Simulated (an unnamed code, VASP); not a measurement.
ScAl3: VASP beside the unnamed code

The input INCAR:

```
  PREC = Accurate
  ENCUT = 500
  EDIFF = 1E-6
  ISMEAR = 0
  SIGMA = 0.1
  LREAL = F
  LASPH = T
  NELM = 120
  ALGO = Normal
  ISIF = 2
  LWAVE = F
  LCHARG = F
  GGA = PS
  NBANDS = 18
  GGA_COMPAT = F
```

KPOINTS

```
Automatic mesh
0
Gamma
  8 8 8
```

Contents of POSCAR:

```
ScAl3
1.0
    4.0712986158      0.0000000000      0.0000000000
    0.0000000000      4.0712986158      0.0000000000
    0.0000000000      0.0000000000      4.0712986158
Sc Al
1 3
Direct
    0.0000000000      0.0000000000      0.0000000000
    0.5000000000      0.0000000000      0.5000000000
    0.0000000000      0.5000000000      0.5000000000
    0.5000000000      0.5000000000      0.0000000000
```

Input for the unnamed code:

```yaml
crystal:
  lattice:
    - [4.0712986158, 0.0, 0.0]
    - [0.0, 4.0712986158, 0.0]
    - [0.0, 0.0, 4.0712986158]
  atoms:
    - { symbol: Sc, position: [0.0, 0.0, 0.0] }
    - { symbol: Al, position: [0.5, 0.0, 0.5] }
    - { symbol: Al, position: [0.0, 0.5, 0.5] }
    - { symbol: Al, position: [0.5, 0.5, 0.0] }
basis:
  ecutwfc: 420
kpoints:
  mp_grid: { grid: [8, 8, 8] }
hamiltonian:
  xc: pbesol
scf:
  occupations: { method: gaussian, width: 0.1 }
output:
  forces: true
  stress: true
  eigenvalues: true
```

Alike in both runs: task single point; functional PBEsol; k mesh 8 × 8 × 8; occupations gaussian, width 0.1 eV; no spin polarisation.

|  | VASP | unnamed code |
| --- | --- | --- |
| version | VASP 6.6.1 | unnamed code |
| potentials or method | VASP PAW PBE potentials, release 64 (Sc_sv, Al) | scalar-relativistic, plane waves, PAW |
| plane-wave cutoff (eV) | 500 | 420 |
| valence electrons in the cell | 20 | 20 |

```tsv
	VASP	unnamed code	unnamed code less VASP
gap on the k mesh at the Fermi level (eV)	none	none	-
pressure (GPa)	0.1	0.0	-0.10
```

VASP's potentials were made for PBE, not for PBEsol. A gap of «none» marks a metal or a gap that the smearing closes.

How long it took:

- unnamed code: 0.53 s of wall time on 4 threads of an Intel Xeon Platinum 8488C (Sapphire Rapids), started by `dft run input.yaml --threads 4 --pin off --max-ram 11264MiB --backend cpu --events-out ev --progress --plain --runs-dir out`.

Each run was timed once on a shared host, so it is rough. A run may also have computed things that aren't shown. The unnamed code was a development build.
